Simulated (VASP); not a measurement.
Hf8O17 (a cell with a defect): single point with PBE

Hf8O17 (a cell with a defect):

```
CELL_PARAMETERS angstrom
0.00000 5.06970 5.10173
5.29432 0.00000 5.10173
5.29432 5.06970 0.00000
ATOMIC_POSITIONS crystal
Hf 0.25134 0.99581 0.02772
Hf 0.73828 0.52058 0.51651
Hf 0.27494 0.47251 0.00616
Hf 0.77484 0.98542 0.49867
Hf 0.23250 0.00841 0.52155
Hf 0.77829 0.53656 0.01712
Hf 0.27548 0.53246 0.45729
Hf 0.76278 0.01234 0.97428
O 0.08922 0.32725 0.92032
O 0.54114 0.85099 0.53908
O 0.40466 0.51518 0.66385
O 0.87927 0.96823 0.19427
O 0.26491 0.29393 0.41343
O 0.58773 0.89137 0.84029
O 0.30472 0.66064 0.12377
O 0.82690 0.16154 0.62853
O 0.13453 0.89662 0.38232
O 0.65089 0.38985 0.90034
O 0.40706 0.13431 0.09340
O 0.92775 0.61375 0.58051
O 0.12762 0.02673 0.81215
O 0.61112 0.71828 0.23400
O 0.99460 0.74063 0.86358
O 0.62688 0.31881 0.33574
O 0.97768 0.43564 0.24251
```

- Program: VASP 6.6.1
- Task: single point
- Functional: PBE
- Potentials or basis: VASP PAW PBE potentials, release 64 (Hf_pv, O)
- Cutoff: 520 eV
- k mesh: 1 × 1 × 1
- Occupations: fermi-dirac, width 0.01 eV
- Spin: no spin polarisation

```json
{"Largest force": "0.150 eV/Å"}
```

Forces on the atoms (eV/Å):
```
Hf  -0.042 -0.025 -0.051
Hf   0.019 -0.062 -0.017
Hf  -0.013  0.008 -0.098
Hf  -0.086  0.008 -0.027
Hf   0.062  0.004  0.026
Hf   0.077  0.104  0.076
Hf  -0.084 -0.120 -0.006
Hf  -0.051  0.011  0.058
O    0.068  0.055 -0.069
O   -0.030 -0.008  0.010
O   -0.010  0.018  0.019
O    0.038 -0.051 -0.027
O    0.049  0.054 -0.012
O    0.007 -0.009  0.016
O    0.063  0.022 -0.003
O    0.032  0.039 -0.023
O    0.012 -0.019  0.009
O   -0.031 -0.043 -0.023
O   -0.018 -0.056  0.047
O   -0.022 -0.043  0.060
O   -0.024  0.044  0.010
O   -0.084  0.048 -0.016
O    0.050  0.014 -0.049
O   -0.024  0.020  0.030
O    0.044 -0.015  0.060
```

Levels at points of the mesh, in eV from the Fermi level:
| k point | band 89 | band 90 | band 91 | band 92 | band 93 | band 94 | band 95 | band 96 |
| --- | --- | --- | --- | --- | --- | --- | --- | --- |
| (0.00, 0.00, 0.00) | -0.69 | -0.53 | -0.36 | -0.27 | 3.61 | 3.92 | 4.14 | 4.31 |

It used 80 s of CPU time on 1 thread of Intel Xeon 8481C, with other jobs on the host.

Caveat: the k points lie up to 1.06 Å⁻¹ apart, too coarse for converged energies, forces and pressures; the cell carries a net charge on a neutralising background, which shifts energy and pressure; the cell is charged against a uniform background, so pressure and absolute levels hang on convention; spin-orbit coupling is left out, which moves the levels of the heavy elements.
